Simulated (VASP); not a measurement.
Runs of VASP 6.6.1 on Ni. The structure is that of space group Fm-3m (No. 225), or close to it. The cells are those of the table. 

```tsv
spin	fixed moment (μB)	cell	pressure (GPa)	moment (μB)
collinear	0.125	a = 2.584 Å, angles 60.0°, 1 atom	-17.4	0.12
collinear, ferromagnetic start	0.75	a = 2.629 Å, angles 60.0°, 1 atom	-21.0	0.75
collinear, ferromagnetic start	0.25	a = 2.629 Å, angles 60.0°, 1 atom	(a)	0.25
collinear, ferromagnetic start	0.5	a = 2.629 Å, angles 60.0°, 1 atom	(b)	0.50
collinear, ferromagnetic start	0.625	a = 2.584 Å, angles 60.0°, 1 atom	-16.7	0.62
collinear, ferromagnetic start	0.375	a = 2.584 Å, angles 60.0°, 1 atom	-17.3	0.38
```

Alike in all rows: task single point; level PBE; potentials or basis VASP PAW PBE potentials, release 64 (Ni); k mesh 24 × 24 × 24; cutoff (eV) 520; smearing gaussian 0.15 eV.

Problem. Estimate the missing entries.

Solution. (a) -22.1; (b) -21.9.

Caveats: the cell stands under tension; the total moment is fixed, so each spin has its own Fermi level and the state may be an excited one.

Run times: 6 timed runs behind this (PBE single point) needed 55 to 63 s of wall time each (median 60 s), on one MPI rank of Intel Xeon 6975P-C (Granite Rapids). Launch command: `mpirun -np 1 vasp_std > vasp.out`. The hosts were shared with other jobs.
